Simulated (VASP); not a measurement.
**Al2Ru: single point with PBEsol**

The system is Al2Ru.

```xyz
3
Lattice="-1.5841 1.5841 4.2747 1.5841 -1.5841 4.2747 1.5841 1.5841 -4.2747" Properties=species:S:1:pos:R:3 pbc="T T T"
Al    0.0000    0.0000    5.6347
Al    0.0000    0.0000    2.9147
Ru    0.0000    0.0000    0.0000
```

```json
{
 "Program": "VASP 6.6.1",
 "Task": "single point",
 "Functional": "PBEsol",
 "Potentials or basis": "VASP PAW PBE potentials, release 64 (Al, Ru_pv)",
 "Cutoff": "500 eV",
 "k mesh": "22 × 22 × 22",
 "Occupations": "methfessel-paxton, width 0.15 eV",
 "Spin": "no spin polarisation"
}
```

The pressure is -7.4 GPa. The largest force is 0.130 eV/Å and the band gap on the k mesh is zero (bands 10 and 11 overlap by 0.19 eV).

Forces in eV/Å, atoms in the order of the input:
```
Al   0.000  0.000 -0.130
Al   0.000  0.000  0.130
Ru   0.000  0.000  0.000
```

Stress tensor (GPa, compression positive):
```
-7.27  0.00  0.00
 0.00 -7.27  0.00
 0.00  0.00 -7.56
```

Levels at points of the mesh, in eV from the Fermi level:
```csv
k point,band 7,band 8,band 9,band 10,band 11,band 12,band 13,band 14
"(0.00, 0.00, 0.00)",-1.97,-1.93,-1.93,-0.96,2.24,4.70,5.90,5.90
"(0.50, 0.00, 0.00)",-2.79,-2.68,-2.46,-1.38,0.48,2.84,5.04,6.78
"(0.50, 0.50, 0.00)",-3.26,-2.98,-1.34,-0.36,0.19,1.66,1.94,4.72
"(0.50, 0.50, 0.50)",-2.49,-1.51,-1.51,-0.93,3.00,3.00,6.21,6.29
```

It took 19 min on 1 thread of Oxide Virtual Turin-like Processor (shared host), peak memory 0.61 GiB.

Caveat: the cell stands under tension; the PAW data sets were made with another functional, which shifts forces and pressure a little.
